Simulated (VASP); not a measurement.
# YN: single point with PBE

YN:

```
CELL_PARAMETERS angstrom
0.00000 2.43850 2.43850
2.43850 0.00000 2.43850
2.43850 2.43850 0.00000
ATOMIC_POSITIONS crystal
Y 0.00000 0.00000 0.00000
N 0.50000 0.50000 0.50000
```

```
Program             : VASP 6.6.1
Task                : single point
Functional          : PBE
Potentials or basis : VASP PAW PBE potentials, release 64 (Y_sv, N)
Cutoff              : 600 eV
k mesh              : 5 × 5 × 5
Occupations         : fermi-dirac, width 0.05 eV
Spin                : no spin polarisation
```

The pressure is 3.0 GPa and the band gap on the k mesh is 0.34 eV, indirect (least direct gap 0.78 eV).

Levels at points of the mesh, in eV from the valence-band top:
```csv
k point,band 4,band 5,band 6,band 7,band 8,band 9,band 10,band 11,band 12,band 13
"(0.00, 0.00, 0.00)",-20.47,-12.94,0.00,0.00,0.00,3.12,3.12,3.12,4.20,5.12
```

Run time: 27 s on 1 thread of Intel Xeon 8259CL (shared host), peak memory 0.17 GiB.

Caveat: the k points lie up to 0.45 Å⁻¹ apart. A k mesh can miss the band edges.
